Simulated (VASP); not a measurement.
# Ti7W (Im-3m) in VASP: single point with PBE

Aim: the single point of Ti7W with PBE.

Everything below comes from runs of VASP 6.6.1. Logs are shortened: lines on timing, memory, paths and dates and some standing lists are left out, and cuts for length are marked.

## Step 1: The cell of the first run

The structure is cubic, space group Im-3m (No. 229). Conventional cell: a = 6.214 Å, b = 6.214 Å, c = 6.214 Å, α = 90.00°, β = 90.00°, γ = 90.00°. Within 3.5 Å of Ti (site symmetry 4/mmm) lie 12 Ti at 2.69 to 3.11 Å and 2 W at 3.11 Å. Within 3.5 Å of Ti (site symmetry -3m) lie 12 Ti at 2.69 to 3.11 Å and 2 W at 2.69 Å. W (site symmetry m-3m) has 14 Ti at 2.69 to 3.11 Å within 3.5 Å.

The cell was generated, and may not be a known phase.

## Step 2: Single point, PBE

Input file INCAR:

```
ALGO = All
EDIFF = 1E-6
ENCUT = 550
GGA = PE
GGA_COMPAT = False
ISEARCH = 1
ISIF = 2
ISMEAR = 0
KPAR = 4
LASPH = True
LCHARG = True
LREAL = False
LVHAR = True
LWAVE = False
NBANDS = 59
NELM = 300
PREC = Accurate
SIGMA = 0.1
```

Input file KPOINTS:

```
k-points
0
Gamma
  4 4 4
```

Input file POSCAR:

```
Ti7W
1.0
   -3.1071838200      3.1071838200      3.1071838200
    3.1071838200     -3.1071838200      3.1071838200
    3.1071838200      3.1071838200     -3.1071838200
Ti W
7 1
Direct
    0.0000000000      0.5000000000      0.5000000000
    0.5000000000      0.5000000000      0.0000000000
    0.5000000000      0.0000000000      0.5000000000
    0.0000000000      0.0000000000      0.5000000000
    0.0000000000      0.5000000000      0.0000000000
    0.5000000000      0.0000000000      0.0000000000
    0.5000000000      0.5000000000      0.5000000000
    0.0000000000      0.0000000000      0.0000000000
```

Potentials or basis: VASP PAW PBE potentials, release 64 (Ti_sv, W_sv).

Run with:

```console
> cat potpaw_PBE.64/Ti_sv/POTCAR potpaw_PBE.64/W_sv/POTCAR > POTCAR
> mpirun -np 4 vasp_std > vasp.out
```

OUTCAR:

```text
EDIFF = 1E-6
   ENCUT = 550
   GGA = PE
   ISIF = 2
   ISMEAR = 0
   LASPH = True
   LREAL = False
   NELM = 300
   PREC = Accurate

 ion  position               nearest neighbor table
   1  0.000  0.500  0.500-   4 2.69   5 2.69   6 2.69   7 2.69   5 2.69   4 2.69   7 2.69   6 2.69
                             8 3.11   8 3.11
   2  0.500  0.500  0.000-   4 2.69   5 2.69   6 2.69   7 2.69   7 2.69   6 2.69   5 2.69   4 2.69
                             8 3.11   8 3.11
   3  0.500  0.000  0.500-   4 2.69   5 2.69   6 2.69   7 2.69   6 2.69   7 2.69   4 2.69   5 2.69
                             8 3.11   8 3.11
   4  0.000  0.000  0.500-   1 2.69   2 2.69   3 2.69   8 2.69   8 2.69   1 2.69   3 2.69   2 2.69
[... 5 lines left out ...]
   7  0.500  0.500  0.500-   1 2.69   2 2.69   3 2.69   8 2.69   2 2.69   3 2.69   1 2.69   8 2.69

   8  0.000  0.000  0.000-   4 2.69   5 2.69   6 2.69   7 2.69   4 2.69   5 2.69   6 2.69   7 2.69
                             3 3.11   1 3.11   1 3.11   3 3.11   2 3.11   2 3.11

  LATTYP: Found a body centered cubic cell.
 ALAT       =     6.2143676400

  Lattice vectors:

 A1 = (  -3.1071838200,   3.1071838200,   3.1071838200)
 A2 = (   3.1071838200,  -3.1071838200,   3.1071838200)
 A3 = (   3.1071838200,   3.1071838200,  -3.1071838200)

Analysis of symmetry for initial positions (statically):
=====================================================================
 Subroutine PRICEL returns:
 Original cell was already a primitive cell.

 Routine SETGRP: Setting up the symmetry group for a
 body centered cubic supercell.

 Subroutine GETGRP returns: Found 48 space group operations
 (whereof 48 operations were pure point group operations)
 out of a pool of 48 trial point group operations.

The static configuration has the point symmetry O_h .

Analysis of symmetry for dynamics (positions and initial velocities):
=====================================================================
 Subroutine PRICEL returns:
 Original cell was already a primitive cell.

 Routine SETGRP: Setting up the symmetry group for a
 body centered cubic supercell.

 Subroutine GETGRP returns: Found 48 space group operations
 (whereof 48 operations were pure point group operations)
 out of a pool of 48 trial point group operations.

The dynamic configuration has the point symmetry O_h .

 Subroutine INISYM returns: Found 48 space group operations
 (whereof 48 operations are pure point group operations),
 and found     1 'primitive' translations

[... 95 lines left out ...]
   ISIF   =      2    stress and relaxation
   ISYM   =      2    0-nonsym 1-usesym 2-fastsym
   POTIM  = 0.5000    time-step for ionic-motion
   TEBEG  =    0.0;   TEEND  =   0.0 temperature during run
   PSTRESS=    0.0 pullay stress
   NELECT =      98.0000    total number of electrons
   NUPDOWN=      -1.0000    fix difference up-down
   EMIN   =  10.00;   EMAX   =-10.00  energy-range for DOS
   EFERMI =   0.00;   METHOD = LEGACY
   ISMEAR =     0;   SIGMA  =   0.10  broadening in eV -4-tet -1-fermi 0-gaus
   EFERMI_NEDOS =   21; number of points for ismear=-14 and -15
   IALGO  =     58    algorithm
   IMIX   =      4    mixing-type and parameters
     AMIX     =   0.40;   BMIX     =  1.00
     AMIX_MAG =   1.60;   BMIX_MAG =  1.00
  volume/ion in A,a.u.               =      15.00       101.22
  Fermi-wavevector in a.u.,A,eV,Ry     =   1.530253  2.891759 31.860413  2.341674
  Thomas-Fermi vector in A             =   2.637761
   LORBIT       =      0    0 simple, 1 ext, 2 COOP (PROOUT), +10 PAW based schemes
   GGA     = PE    functional components
   LHFCALC =     F    Hartree Fock is set to
   AEXX    =    0.0000 exact exchange contribution
   IVDW    =     0    specifies the selected vdW correction
   LEPSILON=     F    determine dielectric tensor
   LRPA    =     F    only Hartree local field effects (RPA)
 non-spin polarized calculation
 Gauss-broadening in eV      SIGMA  =   0.10
  energy-cutoff  :      550.00
  volume of cell :      119.99
 maximum number of plane-waves:      3564
 NGX is ok and might be reduce to    42

 number of electron      97.9999975 magnetization

 Free energy of the ion-electron system (eV)
  ---------------------------------------------------
  ext. energy  EPLUGINS =         0.00000000
  ---------------------------------------------------
  free energy    TOTEN  =       -66.48168489 eV

  energy without entropy =      -66.41759611  energy(sigma->0) =      -66.44964050

 E-fermi :   9.8793     XC(G=0): -12.4292

 val. band max:        9.8530394310   @ k =  -0.2500   0.2500   0.2500
 cond. band min:       9.9163041382   @ k =   0.5000   0.0000   0.0000
 fundamental gap:      0.0632647072
 Fermi energy:         9.8793443784

 k-point     1 :       0.0000    0.0000    0.0000
  band No.  band energies     occupation
      1     -63.0267      2.00000
      2     -46.3985      2.00000
      3     -46.2488      2.00000
      4     -46.2488      2.00000
      5     -46.1207      2.00000
      6     -46.1207      2.00000
[... 485 lines left out ...]
     58      11.3771      0.00000
     59      11.3840      0.00000

------------------------ aborting loop because EDIFF is reached ----------------------------------------

  FORCE on cell =-STRESS in cart. coord.  units (eV):
  Direction    XX          YY          ZZ          XY          YZ          ZX
  --------------------------------------------------------------------------------------
  -------------------------------------------------------------------------------------
  Total       13.2327202     13.2327202     13.2327202     -0.0000000      0.0000000      0.0000000
  in kB      176.6846738    176.6846738    176.6846738     -0.0000000      0.0000000      0.0000000
  external PRESSURE =     176.6846738 kB  Pullay stress =       0.0000000 kB

 VOLUME and BASIS-vectors are now :
 -----------------------------------------------------------------------------
  energy-cutoff  :      550.00
  volume of cell :      119.99
      direct lattice vectors                 reciprocal lattice vectors
    -3.107183820  3.107183820  3.107183820     0.000000000  0.160917419  0.160917419
     3.107183820 -3.107183820  3.107183820     0.160917419  0.000000000  0.160917419
     3.107183820  3.107183820 -3.107183820     0.160917419  0.160917419  0.000000000

 POSITION                                       TOTAL-FORCE (eV/Angst)
 -----------------------------------------------------------------------------------
      3.10718      0.00000      0.00000         0.000000     -0.000000      0.000000
      0.00000      0.00000      3.10718        -0.000000     -0.000000      0.000000
      0.00000      3.10718      0.00000        -0.000000     -0.000000     -0.000000
      1.55359      1.55359     -1.55359        -0.000000      0.000000     -0.000000
      1.55359     -1.55359      1.55359         0.000000     -0.000000      0.000000
     -1.55359      1.55359      1.55359        -0.000000      0.000000     -0.000000
      1.55359      1.55359      1.55359         0.000000     -0.000000      0.000000
      0.00000      0.00000      0.00000        -0.000000      0.000000      0.000000
 -----------------------------------------------------------------------------------
    total drift:                               -0.000000     -0.000000      0.000000

  FREE ENERGIE OF THE ION-ELECTRON SYSTEM (eV)
  ---------------------------------------------------
  free  energy   TOTEN  =       -66.4816848866 eV

  energy  without entropy=      -66.4175902174  energy(sigma->0) =      -66.44963755
```

Run time: 45 s. Hardware: 4 MPI ranks of AMD EPYC 9R14 (Zen 4), shared host; peak memory 0.3 GiB.

Results:

```yaml
Free_energy: -66.4817 eV
Pressure: 17.7 GPa
Band_gap_on_the_k_mesh: zero (bands 49 and 50 overlap by 1.30 eV)
```

Caveat: the cell stands under pressure; spin-orbit coupling is left out, which moves the levels of the heavy elements.

The gap in the log of VASP goes by the Fermi energy; the results here count the filled bands.